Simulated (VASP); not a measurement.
# Si5N (P-6m2) in VASP: notebook

Runs on Si5N. Level: PBE. Tasks: single point, relaxation of cell and atoms.

Everything below comes from runs of VASP 6.6.1. Logs are shortened: lines on timing, memory, paths and dates and some standing lists are left out, and cuts for length are marked.

## 1. The cell of the first run

The structure is hexagonal, space group P-6m2 (No. 187). Conventional cell: a = 2.742 Å, b = 2.742 Å, c = 12.080 Å, α = 90.00°, β = 90.00°, γ = 120.00°. Si (site symmetry 3m) has 3 N at 2.07 Å and 7 Si at 2.67 to 2.74 Å within 2.8 Å. Within 3.5 Å of Si (site symmetry 3m) lie 12 Si at 2.63 to 3.05 Å. Si (site symmetry -6m2) has 12 Si at 2.63 to 2.74 Å within 3.5 Å. N (site symmetry -6m2) has 6 Si at 2.07 Å and 6 N at 2.74 Å within 2.8 Å.

The cell was generated, and may not be a known phase.

## 2. Single point, PBE

File INCAR:

```
PREC = Accurate
ENCUT = 600
EDIFF = 1E-6
ISMEAR = 0
SIGMA = 0.2
LREAL = False
LASPH = True
NELM = 120
ALGO = Normal
ISIF = 2
LWAVE = False
LCHARG = True
GGA = PE
LELF = True
LVHAR = True
NBANDS = 22
GGA_COMPAT = False
```

File KPOINTS:

```
regular mesh
0
Gamma
  6 6 1
```

File POSCAR:

```
Si5N
1.0
    2.7422385126      0.0000000027      0.0000000000
   -1.3711192587      2.3748482138      0.0000000000
    0.0000000000      0.0000000000     12.0799711036
Si N
5 1
Direct
    0.6666666667      0.3333333333      0.8894558661
    0.0000000000      0.0000000000      0.6741366722
    0.6666666667      0.3333333333      0.5000000000
    0.0000000000      0.0000000000      0.3258633278
    0.6666666667      0.3333333333      0.1105441339
    0.0000000000      0.0000000000      0.0000000000
```

Potentials or basis: VASP PAW PBE potentials, release 64 (Si, N).

Launch:

```bash
$ cat potpaw_PBE.64/Si/POTCAR potpaw_PBE.64/N/POTCAR > POTCAR
$ mpirun -np 1 vasp_std > vasp.out
```

OUTCAR:

```text
PREC = Accurate
   ENCUT = 600
   EDIFF = 1E-6
   ISMEAR = 0
   LREAL = False
   LASPH = True
   NELM = 120
   ISIF = 2
   GGA = PE

 ion  position               nearest neighbor table
   1  0.667  0.333  0.889-   6 2.07   6 2.07   6 2.07   5 2.67   2 3.05   2 3.05   2 3.05
   2  0.000  0.000  0.674-   3 2.63   3 2.63   3 2.63   1 3.05   1 3.05   1 3.05
   3  0.667  0.333  0.500-   2 2.63   4 2.63   2 2.63   4 2.63   2 2.63   4 2.63
   4  0.000  0.000  0.326-   3 2.63   3 2.63   3 2.63   5 3.05   5 3.05   5 3.05
   5  0.667  0.333  0.111-   6 2.07   6 2.07   6 2.07   1 2.67   4 3.05   4 3.05   4 3.05
   6  0.000  0.000  0.000-   1 2.07   5 2.07   1 2.07   5 2.07   1 2.07   5 2.07

  LATTYP: Found a hexagonal cell.
 ALAT       =     2.7422385126
 C/A-ratio  =     4.4051496790

  Lattice vectors:

 A1 = (   2.7422385126,   0.0000000027,   0.0000000000)
 A2 = (  -1.3711192587,   2.3748482138,   0.0000000000)
 A3 = (   0.0000000000,   0.0000000000,  12.0799711036)

Analysis of symmetry for initial positions (statically):
=====================================================================
 Subroutine PRICEL returns:
 Original cell was already a primitive cell.

 Routine SETGRP: Setting up the symmetry group for a
 hexagonal supercell.

 Subroutine GETGRP returns: Found 12 space group operations
 (whereof 12 operations were pure point group operations)
 out of a pool of 24 trial point group operations.

The static configuration has the point symmetry D_3h.

Analysis of symmetry for dynamics (positions and initial velocities):
=====================================================================
 Subroutine PRICEL returns:
 Original cell was already a primitive cell.

 Routine SETGRP: Setting up the symmetry group for a
 hexagonal supercell.

 Subroutine GETGRP returns: Found 12 space group operations
 (whereof 12 operations were pure point group operations)
 out of a pool of 24 trial point group operations.

The dynamic configuration has the point symmetry D_3h.

 Subroutine INISYM returns: Found 12 space group operations
 (whereof 12 operations are pure point group operations),
 and found     1 'primitive' translations

----------------------------------------------------------------------------------------

                                     Primitive cell

  volume of cell :      78.6696

  direct lattice vectors                    reciprocal lattice vectors
     2.742238513  0.000000003  0.000000000     0.364665581  0.210539772  0.000000000
    -1.371119259  2.374848214  0.000000000    -0.000000000  0.421079543  0.000000000
     0.000000000  0.000000000 12.079971104     0.000000000  0.000000000  0.082781655

  length of vectors
     2.742238513  2.742238513 12.079971104     0.421079543  0.421079543  0.082781655

  position of ions in fractional coordinates (direct lattice)
     0.666666667  0.333333333  0.889455866
     0.000000000  0.000000000  0.674136672
     0.666666667  0.333333333  0.500000000
     0.000000000  0.000000000  0.325863328
     0.666666667  0.333333333  0.110544134
     0.000000000  0.000000000  0.000000000

  ion indices of the primitive-cell ions
   primitive index   ion index
                 1           1
                 2           2
                 3           3
                 4           4
                 5           5
                 6           6

----------------------------------------------------------------------------------------

 KPOINTS: regular mesh

Automatic generation of k-mesh.
 Grid dimensions read from file:
 generate k-points for:    6    6    1

 Generating k-lattice:

  Cartesian coordinates                     Fractional coordinates (reciprocal lattice)
     0.060777597  0.035089962  0.000000000     0.166666667 -0.000000000  0.000000000
    -0.000000000  0.070179924  0.000000000     0.000000000  0.166666667  0.000000000
     0.000000000  0.000000000  0.082781655     0.000000000  0.000000000  1.000000000

  Length of vectors
     0.070179924  0.070179924  0.082781655

  Shift w.r.t. Gamma in fractional coordinates (k-lattice)
     0.000000000  0.000000000  0.000000000

 Subroutine IBZKPT returns following result:
 ===========================================

 Found      7 irreducible k-points:

 Following reciprocal coordinates:
            Coordinates               Weight
  0.000000  0.000000  0.000000      1.000000
  0.166667  0.000000  0.000000      6.000000
  0.333333  0.000000  0.000000      6.000000
  0.500000 -0.000000  0.000000      3.000000
  0.166667  0.166667  0.000000      6.000000
  0.333333  0.166667  0.000000     12.000000
  0.333333  0.333333  0.000000      2.000000
   k-points           NKPTS =      7   k-points in BZ     NKDIM =      7   number of bands    NBANDS=     22
   number of dos      NEDOS =    301   number of ions     NIONS =      6
   total plane-waves  NPLWV =  56448
   dimension x,y,z NGX =    24 NGY =   24 NGZ =   98
   dimension x,y,z NGXF=    48 NGYF=   48 NGZF=  196
   ions per type =               5   1
   NGX,Y,Z   is equivalent  to a cutoff of  14.55, 14.55, 13.49 a.u.
   NGXF,Y,Z  is equivalent  to a cutoff of  29.10, 29.10, 26.97 a.u.
 SYSTEM =  unknown system
   PREC   = accura    normal or accurate (medium, high low for compatibility)
   ISTART =      0    job   : 0-new  1-cont  2-samecut
   ICHARG =      2    charge: 1-file 2-atom 10-const
   ISPIN  =      1    spin polarized calculation?
   LNONCOLLINEAR =      F non collinear calculations
   LSORBIT =      F    spin-orbit coupling
   LASPH  =      T    aspherical Exc in radial PAW
   ENCUT  =  600.0 eV  44.10 Ry    6.64 a.u.   5.48  5.48 24.13*2*pi/ulx,y,z
   NELM   =    120;   NELMIN=  2; NELMDL= -5     # of ELM steps
   EDIFF  = 0.1E-05   stopping-criterion for ELM
   LREAL  =      F    real-space projection
[... 7 lines left out ...]
   TEBEG  =    0.0;   TEEND  =   0.0 temperature during run
   PSTRESS=    0.0 pullay stress
   NELECT =      25.0000    total number of electrons
   NUPDOWN=      -1.0000    fix difference up-down
   EMIN   =  10.00;   EMAX   =-10.00  energy-range for DOS
   EFERMI =   0.00;   METHOD = LEGACY
   ISMEAR =     0;   SIGMA  =   0.20  broadening in eV -4-tet -1-fermi 0-gaus
   EFERMI_NEDOS =   21; number of points for ismear=-14 and -15
   IALGO  =     38    algorithm
   IMIX   =      4    mixing-type and parameters
     AMIX     =   0.40;   BMIX     =  1.00
     AMIX_MAG =   1.60;   BMIX_MAG =  1.00
  volume/ion in A,a.u.               =      13.11        88.48
  Fermi-wavevector in a.u.,A,eV,Ry     =   1.117170  2.111145 16.981000  1.248068
  Thomas-Fermi vector in A             =   2.253790
   LORBIT       =      0    0 simple, 1 ext, 2 COOP (PROOUT), +10 PAW based schemes
   GGA     = PE    functional components
   LHFCALC =     F    Hartree Fock is set to
   AEXX    =    0.0000 exact exchange contribution
   IVDW    =     0    specifies the selected vdW correction
   LEPSILON=     F    determine dielectric tensor
   LRPA    =     F    only Hartree local field effects (RPA)
 non-spin polarized calculation
 Gauss-broadening in eV      SIGMA  =   0.20
  energy-cutoff  :      600.00
  volume of cell :       78.67
 maximum number of plane-waves:      2677
 NGX is ok and might be reduce to    24

 number of electron      25.0000001 magnetization

 Free energy of the ion-electron system (eV)
  ---------------------------------------------------
  ext. energy  EPLUGINS =         0.00000000
  ---------------------------------------------------
  free energy    TOTEN  =       -32.48891972 eV

  energy without entropy =      -32.44385841  energy(sigma->0) =      -32.46638907

 E-fermi :  10.0894     XC(G=0): -11.2868

 val. band max:        9.9537907775   @ k =   0.1667   0.1667   0.0000
 cond. band min:      10.1957338271   @ k =   0.3333   0.1667   0.0000
 fundamental gap:      0.2419430496
 Fermi energy:        10.0893912234

 k-point     1 :       0.0000    0.0000    0.0000
  band No.  band energies     occupation
      1      -9.5080      2.00000
      2      -4.1821      2.00000
      3      -3.1839      2.00000
      4      -1.7673      2.00000
      5      -0.2803      2.00000
      6       3.2022      2.00000
[... 14 lines left out ...]
     21      19.6853      0.00000
     22      19.6853      0.00000

 k-point     2 :       0.1667    0.0000    0.0000
  band No.  band energies     occupation
      1      -8.9664      2.00000
      2      -3.4708      2.00000
      3      -2.4962      2.00000
      4      -1.0885      2.00000
      5       0.3846      2.00000
      6       3.6652      2.00000
[... 14 lines left out ...]
     21      18.0944      0.00000
     22      18.3338      0.00000

 k-point     3 :       0.3333    0.0000    0.0000
  band No.  band energies     occupation
      1      -7.5087      2.00000
      2      -1.3571      2.00000
      3      -0.4963      2.00000
      4       0.8962      2.00000
      5       0.9953      2.00000
      6       2.7138      2.00000
[... 14 lines left out ...]
     21      16.3019      0.00000
     22      16.3060      0.00000

 k-point     4 :       0.5000   -0.0000    0.0000
  band No.  band energies     occupation
      1      -6.3183      2.00000
      2      -0.8939      2.00000
      3       1.7744      2.00000
      4       1.7876      2.00000
      5       2.5322      2.00000
      6       3.5316      2.00000
[... 14 lines left out ...]
     21      15.7326      0.00000
     22      15.8971      0.00000

 k-point     5 :       0.1667    0.1667    0.0000
  band No.  band energies     occupation
      1      -7.9552      2.00000
      2      -2.0573      2.00000
      3      -1.1481      2.00000
      4       0.2462      2.00000
      5       1.4949      2.00000
      6       2.8253      2.00000
[... 14 lines left out ...]
     21      16.5695      0.00000
     22      16.8960      0.00000

 k-point     6 :       0.3333    0.1667    0.0000
  band No.  band energies     occupation
      1      -6.4350      2.00000
      2      -0.0350      2.00000
      3       0.7464      2.00000
      4       1.2981      2.00000
      5       2.7637      2.00000
      6       3.8508      2.00000
[... 14 lines left out ...]
     21      14.9243      0.00000
     22      15.1302      0.00000

 k-point     7 :       0.3333    0.3333    0.0000
  band No.  band energies     occupation
      1      -5.7687      2.00000
      2       0.1382      2.00000
      3       1.8085      2.00000
      4       2.7210      2.00000
      5       3.8140      2.00000
      6       3.9378      2.00000
[... 14 lines left out ...]
     21      14.7190      0.00000
     22      15.2183      0.00000

------------------------ aborting loop because EDIFF is reached ----------------------------------------

  FORCE on cell =-STRESS in cart. coord.  units (eV):
  Direction    XX          YY          ZZ          XY          YZ          ZX
  --------------------------------------------------------------------------------------
  -------------------------------------------------------------------------------------
  Total        0.0143600      0.0143600     -0.1334537     -0.0000000     -0.0000000      0.0000000
  in kB        0.2924540      0.2924540     -2.7179045     -0.0000000     -0.0000000      0.0000000
  external PRESSURE =      -0.7109988 kB  Pullay stress =       0.0000000 kB

 VOLUME and BASIS-vectors are now :
 -----------------------------------------------------------------------------
  energy-cutoff  :      600.00
  volume of cell :       78.67
      direct lattice vectors                 reciprocal lattice vectors
     2.742238513  0.000000003  0.000000000     0.364665581  0.210539772  0.000000000
    -1.371119259  2.374848214  0.000000000    -0.000000000  0.421079543  0.000000000
     0.000000000  0.000000000 12.079971104     0.000000000  0.000000000  0.082781655

 POSITION                                       TOTAL-FORCE (eV/Angst)
 -----------------------------------------------------------------------------------
      1.37112      0.79162     10.74460        -0.000000     -0.000000      0.031656
      0.00000      0.00000      8.14355         0.000000      0.000000     -0.013300
      1.37112      0.79162      6.03999         0.000000      0.000000      0.000000
      0.00000      0.00000      3.93642         0.000000      0.000000      0.013300
      1.37112      0.79162      1.33537        -0.000000      0.000000     -0.031656
      0.00000      0.00000      0.00000        -0.000000      0.000000      0.000000
 -----------------------------------------------------------------------------------
    total drift:                               -0.000000      0.000000      0.000000

  FREE ENERGIE OF THE ION-ELECTRON SYSTEM (eV)
  ---------------------------------------------------
  free  energy   TOTEN  =       -32.4889197166 eV

  energy  without entropy=      -32.4438584141  energy(sigma->0) =      -32.46638907
```

Run time: 20 s. Hardware: 1 thread of Intel Xeon 8481C, shared host; peak memory 0.22 GiB.

What came out:

```
Free energy            : -32.4889 eV
Pressure               : -0.1 GPa
Largest force          : 0.032 eV/Å
Band gap on the k mesh : zero (an odd number of electrons rules out a gap without spin polarisation)
```

Forces on the atoms (eV/Å):
```
Si   0.000  0.000  0.032
Si   0.000  0.000 -0.013
Si   0.000  0.000  0.000
Si   0.000  0.000  0.013
Si   0.000  0.000 -0.032
N    0.000  0.000  0.000
```

Levels at points of the mesh, in eV from the Fermi level:
| k point | band 9 | band 10 | band 11 | band 12 | band 13 | band 14 | band 15 | band 16 |
| --- | --- | --- | --- | --- | --- | --- | --- | --- |
| (0.00, 0.00, 0.00) | -2.44 | -1.44 | 0.17 | 4.03 | 5.75 | 8.02 | 8.02 | 8.42 |
| (0.50, 0.00, 0.00) | -4.56 | -4.22 | -3.75 | -1.43 | -1.20 | -0.68 | 1.35 | 2.94 |

Caveat: the k points lie up to 0.52 Å⁻¹ apart, too coarse for converged energies and pressures of a metal; an odd number of electrons without spin polarisation forces a metal; a magnetic or distorted state may lie lower.

[end of part 1 of 2]

The gap in the log of VASP goes by the Fermi energy; the results here count the filled bands.